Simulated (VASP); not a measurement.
# NaYPb4 (P4/mmm) in VASP: single point with PBE

Aim: the single point of NaYPb4 with PBE.

Everything below comes from runs of VASP 6.6.1. Logs are shortened: lines on timing, memory, paths and dates and some standing lists are left out, and cuts for length are marked.

### 1 The cell of the first run

It takes space group P4/mmm (No. 123, tetragonal). The conventional cell has a = 4.504 Å, b = 4.504 Å, c = 7.763 Å, α = 90.00°, β = 90.00°, γ = 90.00°. Within 4.8 Å of Na (site symmetry 4/mmm) lie 16 Pb at 3.62 to 4.49 Å and 4 Na at 4.50 Å. Y (site symmetry 4/mmm) has 6 Pb at 2.15 to 2.25 Å within 2.8 Å. Pb (site symmetry mmm) has 2 Y at 2.25 Å and 8 Pb at 3.11 to 3.18 Å within 3.2 Å. Pb (site symmetry 4mm) has 1 Y at 2.15 Å within 2.8 Å.

### 2 Single point, PBE

File INCAR:

```
SYSTEM = NaYPb4
ALGO = Normal
EDIFF = 1E-6
ENCUT = 500
GGA = PE
GGA_COMPAT = .False.
ISIF = 2
ISMEAR = 0
LASPH = .True.
LCHARG = .False.
LREAL = .False.
LWAVE = .False.
NBANDS = 46
NELM = 120
PREC = Accurate
SIGMA = 0.1
```

File KPOINTS:

```
k-points
0
Gamma
  4 4 4
  0 0 0
```

File POSCAR:

```
NaYPb4
1.0
    4.5036406918      0.0000000000      0.0000000000
    0.0000000000      4.5036406918      0.0000000000
    0.0000000000      0.0000000000      7.7626437890
Na Y Pb
1 1 4
Direct
    0.5000000000      0.5000000000      0.5000000000
    0.0000000000      0.0000000000      0.0000000000
    0.5000000000      0.0000000000      0.0000000000
    0.0000000000      0.5000000000      0.0000000000
    0.0000000000      0.0000000000      0.2770000000
    0.0000000000      0.0000000000      0.7230000000
```

Potentials or basis: VASP PAW PBE potentials, release 64 (Na_pv, Y_sv, Pb_d).

Command:

```console
> cat potpaw_PBE.64/Na_pv/POTCAR potpaw_PBE.64/Y_sv/POTCAR potpaw_PBE.64/Pb_d/POTCAR > POTCAR
> mpirun -np 1 vasp_std > vasp.out
```

OUTCAR:

```text
SYSTEM = NaYPb4
   EDIFF = 1E-6
   ENCUT = 500
   GGA = PE
   ISIF = 2
   ISMEAR = 0
   LASPH = .True.
   LREAL = .False.
   NELM = 120
   PREC = Accurate

 ion  position               nearest neighbor table
   1  0.500  0.500  0.500-
   2  0.000  0.000  0.000-   5 2.15   6 2.15   3 2.25   4 2.25   4 2.25   3 2.25
   3  0.500  0.000  0.000-   2 2.25   2 2.25   6 3.11   5 3.11   5 3.11   6 3.11   4 3.18   4 3.18
                             4 3.18   4 3.18
   4  0.000  0.500  0.000-   2 2.25   2 2.25   6 3.11   5 3.11   5 3.11   6 3.11   3 3.18   3 3.18
                             3 3.18   3 3.18
   5  0.000  0.000  0.277-   2 2.15   3 3.11   4 3.11   4 3.11   3 3.11   6 3.46
   6  0.000  0.000  0.723-   2 2.15   3 3.11   4 3.11   4 3.11   3 3.11   5 3.46

  LATTYP: Found a simple tetragonal cell.
 ALAT       =     4.5036406918
 C/A-ratio  =     1.7236374569

  Lattice vectors:

 A1 = (   4.5036406918,   0.0000000000,   0.0000000000)
 A2 = (   0.0000000000,   4.5036406918,   0.0000000000)
 A3 = (   0.0000000000,   0.0000000000,   7.7626437890)

Analysis of symmetry for initial positions (statically):
=====================================================================
 Subroutine PRICEL returns:
 Original cell was already a primitive cell.

 Routine SETGRP: Setting up the symmetry group for a
 simple tetragonal supercell.

 Subroutine GETGRP returns: Found 16 space group operations
 (whereof 16 operations were pure point group operations)
 out of a pool of 16 trial point group operations.

The static configuration has the point symmetry D_4h.

Analysis of symmetry for dynamics (positions and initial velocities):
=====================================================================
 Subroutine PRICEL returns:
 Original cell was already a primitive cell.

 Routine SETGRP: Setting up the symmetry group for a
 simple tetragonal supercell.

 Subroutine GETGRP returns: Found 16 space group operations
 (whereof 16 operations were pure point group operations)
 out of a pool of 16 trial point group operations.

The dynamic configuration has the point symmetry D_4h.

 Subroutine INISYM returns: Found 16 space group operations
 (whereof 16 operations are pure point group operations),
 and found     1 'primitive' translations

[... 94 lines left out ...]
   NELM   =    120;   NELMIN=  2; NELMDL= -5     # of ELM steps
   EDIFF  = 0.1E-05   stopping-criterion for ELM
   LREAL  =      F    real-space projection
   EDIFFG = 0.1E-04   stopping-criterion for IOM
   NSW    =      0    number of steps for IOM
   IBRION =     -1    ionic relax: 0-MD 1-quasi-New 2-CG
   NFREE  =      0    steps in history (QN), initial steepest desc. (CG)
   ISIF   =      2    stress and relaxation
   ISYM   =      2    0-nonsym 1-usesym 2-fastsym
   POTIM  = 0.5000    time-step for ionic-motion
   TEBEG  =    0.0;   TEEND  =   0.0 temperature during run
   PSTRESS=    0.0 pullay stress
   NELECT =      74.0000    total number of electrons
   NUPDOWN=      -1.0000    fix difference up-down
   EMIN   =  10.00;   EMAX   =-10.00  energy-range for DOS
   EFERMI =   0.00;   METHOD = LEGACY
   ISMEAR =     0;   SIGMA  =   0.10  broadening in eV -4-tet -1-fermi 0-gaus
   EFERMI_NEDOS =   21; number of points for ismear=-14 and -15
   IALGO  =     38    algorithm
   IMIX   =      4    mixing-type and parameters
     AMIX     =   0.40;   BMIX     =  1.00
     AMIX_MAG =   1.60;   BMIX_MAG =  1.00
  volume/ion in A,a.u.               =      26.24       177.09
  Fermi-wavevector in a.u.,A,eV,Ry     =   1.272838  2.405314 22.043014  1.620116
  Thomas-Fermi vector in A             =   2.405694
   LORBIT       =      0    0 simple, 1 ext, 2 COOP (PROOUT), +10 PAW based schemes
   GGA     = PE    functional components
   LHFCALC =     F    Hartree Fock is set to
   AEXX    =    0.0000 exact exchange contribution
   IVDW    =     0    specifies the selected vdW correction
   LEPSILON=     F    determine dielectric tensor
   LRPA    =     F    only Hartree local field effects (RPA)
 non-spin polarized calculation
 Gauss-broadening in eV      SIGMA  =   0.10
  energy-cutoff  :      500.00
  volume of cell :      157.45
 maximum number of plane-waves:      4025
 NGX is ok and might be reduce to    36

 number of electron      73.9999995 magnetization

 Free energy of the ion-electron system (eV)
  ---------------------------------------------------
  ext. energy  EPLUGINS =         0.00000000
  ---------------------------------------------------
  free energy    TOTEN  =         1.30125251 eV

  energy without entropy =        1.30772580  energy(sigma->0) =        1.30448916

 E-fermi :   6.7175     XC(G=0):  -9.7198

 val. band max:        6.6544082956   @ k =   0.2500   0.0000   0.0000
 cond. band min:       6.7846635659   @ k =   0.5000   0.0000   0.0000
 fundamental gap:      0.1302552702
 Fermi energy:         6.7174878538

 k-point     1 :       0.0000    0.0000    0.0000
  band No.  band energies     occupation
      1     -35.8410      2.00000
      2     -18.3509      2.00000
      3     -18.3160      2.00000
      4     -18.3160      2.00000
      5     -18.1742      2.00000
      6     -16.7591      2.00000
[... 871 lines left out ...]
     45      11.5673      0.00000
     46      11.7097      0.00000

------------------------ aborting loop because EDIFF is reached ----------------------------------------

  FORCE on cell =-STRESS in cart. coord.  units (eV):
  Direction    XX          YY          ZZ          XY          YZ          ZX
  --------------------------------------------------------------------------------------
  -------------------------------------------------------------------------------------
  Total       61.0946229     61.0946229     72.5011883      0.0000000     -0.0000000      0.0000000
  in kB      621.6936677    621.6936677    737.7659044      0.0000000     -0.0000000      0.0000000
  external PRESSURE =     660.3844133 kB  Pullay stress =       0.0000000 kB

 VOLUME and BASIS-vectors are now :
 -----------------------------------------------------------------------------
  energy-cutoff  :      500.00
  volume of cell :      157.45
      direct lattice vectors                 reciprocal lattice vectors
     4.503640692  0.000000000  0.000000000     0.222042580  0.000000000  0.000000000
     0.000000000  4.503640692  0.000000000     0.000000000  0.222042580  0.000000000
     0.000000000  0.000000000  7.762643789     0.000000000  0.000000000  0.128822090

 POSITION                                       TOTAL-FORCE (eV/Angst)
 -----------------------------------------------------------------------------------
      2.25182      2.25182      3.88132         0.000000      0.000000      0.000000
      0.00000      0.00000      0.00000         0.000000      0.000000      0.000000
      2.25182      0.00000      0.00000         0.000000      0.000000      0.000000
      0.00000      2.25182      0.00000         0.000000      0.000000      0.000000
      0.00000      0.00000      2.15025         0.000000     -0.000000     17.702488
      0.00000      0.00000      5.61239         0.000000      0.000000    -17.702488
 -----------------------------------------------------------------------------------
    total drift:                                0.000000      0.000000     -0.000000

  FREE ENERGIE OF THE ION-ELECTRON SYSTEM (eV)
  ---------------------------------------------------
  free  energy   TOTEN  =         1.3012525108 eV

  energy  without entropy=        1.3077258042  energy(sigma->0) =        1.30448916
```

OSZICAR:

```text
N       E                     dE             d eps       ncg     rms          rms(c)
DAV:   1     0.993142055420E+03    0.99314E+03   -0.36241E+04  1656   0.193E+03
DAV:   2     0.118457241042E+03   -0.87468E+03   -0.85638E+03  1656   0.549E+02
DAV:   3     0.494928999848E+01   -0.11351E+03   -0.11062E+03  1952   0.232E+02
DAV:   4    -0.337434812936E+01   -0.83236E+01   -0.82452E+01  2738   0.594E+01
DAV:   5    -0.363099481115E+01   -0.25665E+00   -0.25633E+00  2574   0.852E+00    0.144E+02
DAV:   6     0.134669081669E+01    0.49777E+01   -0.31429E+01  2414   0.353E+01    0.534E+01
DAV:   7     0.130565006083E+01   -0.41041E-01   -0.44350E+00  2536   0.234E+01    0.241E+01
DAV:   8     0.129489668062E+01   -0.10753E-01   -0.89850E-01  2832   0.556E+00    0.240E+00
DAV:   9     0.130297428384E+01    0.80776E-02   -0.12612E-01  2430   0.265E+00    0.938E-01
DAV:  10     0.130054073684E+01   -0.24335E-02   -0.69444E-02  2204   0.203E+00    0.177E+00
DAV:  11     0.130110826671E+01    0.56753E-03   -0.12328E-02  2270   0.103E+00    0.100E+00
DAV:  12     0.130127621461E+01    0.16795E-03   -0.24778E-03  2346   0.323E-01    0.689E-02
DAV:  13     0.130126533424E+01   -0.10880E-04   -0.43016E-04  2420   0.268E-01    0.240E-02
DAV:  14     0.130125180043E+01   -0.13534E-04   -0.49300E-05  1964   0.579E-02    0.138E-01
DAV:  15     0.130125418005E+01    0.23796E-05   -0.49504E-06  1682   0.181E-02    0.776E-02
DAV:  16     0.130125290449E+01   -0.12756E-05   -0.14231E-05  1814   0.240E-02    0.559E-03
DAV:  17     0.130125251078E+01   -0.39371E-06   -0.28952E-06  1808   0.953E-03
   1 F= 0.13012525E+01 E0= 0.13044892E+01  d E =-.647329E-02
```

Run time: 3.1 min. Hardware: 1 thread of Intel Xeon 8481C, shared host; peak memory 0.33 GiB.

Results:

| Property | Result |
| --- | --- |
| Free energy | 1.3013 eV |
| Pressure | 66.0 GPa |
| Largest force | 17.702 eV/Å |
| Band gap on the k mesh | zero (bands 37 and 38 overlap by 1.84 eV) |

Forces on the atoms (eV/Å):
```
Na    0.000   0.000   0.000
Y     0.000   0.000   0.000
Pb    0.000   0.000   0.000
Pb    0.000   0.000   0.000
Pb    0.000   0.000  17.702
Pb    0.000   0.000 -17.702
```

Caveat: the stress differs along the axes, from 62 to 74 GPa; spin-orbit coupling is left out, which moves the levels of the heavy elements; forces of over 1 eV/Å act on the atoms, so gaps and moduli don't describe the material at rest.

The gap in the log of VASP goes by the Fermi energy; the results here count the filled bands.